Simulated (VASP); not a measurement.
NaLa: relaxation of cell and atoms with revPBE+D3(BJ)

The system is NaLa.

```
CELL_PARAMETERS angstrom
3.69996 0.00000 0.00000
-1.84998 3.20426 0.00000
0.00000 0.00000 6.65227
ATOMIC_POSITIONS crystal
La 0.33333 0.66667 0.50000
Na 0.00000 0.00000 0.00000
```

* Program: VASP 6.6.1
* Task: relaxation of cell and atoms
* Functional: revPBE
* Dispersion: D3(BJ)
* Potentials or basis: VASP PAW PBE potentials, release 64 (La, Na_pv)
* Cutoff: 600 eV
* k mesh: 7 × 7 × 3
* Occupations: methfessel-paxton, width 0.2 eV
* Spin: non-collinear spin, zero start, spin-orbit coupling
* Starting moments: [[0.0, 0.0, 0.0], [0.0, 0.0, 0.0]] μB
* Dipole correction: no
* Further INCAR settings: ALGO = Normal; EDIFF = 1e-06; IBRION = 2; EDIFFG = -0.005; NSW = 80; ISIF = 3

```
Relaxed volume                                        : 33.00 Å³/atom
Relaxed cell                                          : a = 3.481 Å, b = 3.481 Å, c = 6.289 Å, α = 90.00°, β = 90.00°, γ = 120.00°
Space group after relaxing (to 0.1 Å)                 : P-6m2 (No. 187)
Energy gained by relaxing                             : 61.8 meV/atom
Ionic steps                                           : 7
Pressure after relaxing                               : 0.0 GPa
Net moment                                            : 0.00 μB per cell
Valence electrons inside the program's atomic spheres : La 8.66; Na 6.09
Dispersion energy per atom                            : -0.519 eV
```

Step by step:
```csv
step,energy change (eV),largest force (eV/Å),pressure (GPa),volume (Å³)
1,0.0000,0.0000,-2.67,78.87
2,-0.0971,0.0000,-1.47,71.60
3,-0.1226,0.0000,-0.13,66.59
4,-0.1226,0.0000,0.02,66.27
5,-0.1232,0.0000,0.03,66.16
6,-0.1235,0.0000,0.07,65.93
7,-0.1235,0.0000,0.01,66.00
```

Final structure:
```
La Na
1.0
     3.48102    0.00000    0.00000
    -1.74051    3.01465    0.00000
     0.00000    0.00000    6.28914
La Na
1 1
Direct
  0.33333 0.66667 0.50000
  0.00000 0.00000 0.00000
```

Moments on the atoms (μB; x, y, z):
```
La  0.00 0.00 0.00
Na  0.00 0.00 0.00
```

It took 14 min on 1 thread of Intel(R) Xeon(R) Platinum 8488C (Sapphire Rapids) (shared host), peak memory 0.48 GiB.

Caveat: the volume moved by over 15 % at a fixed basis, so the end points are rough; the PAW data sets were made with another functional, which shifts forces and pressure a little.
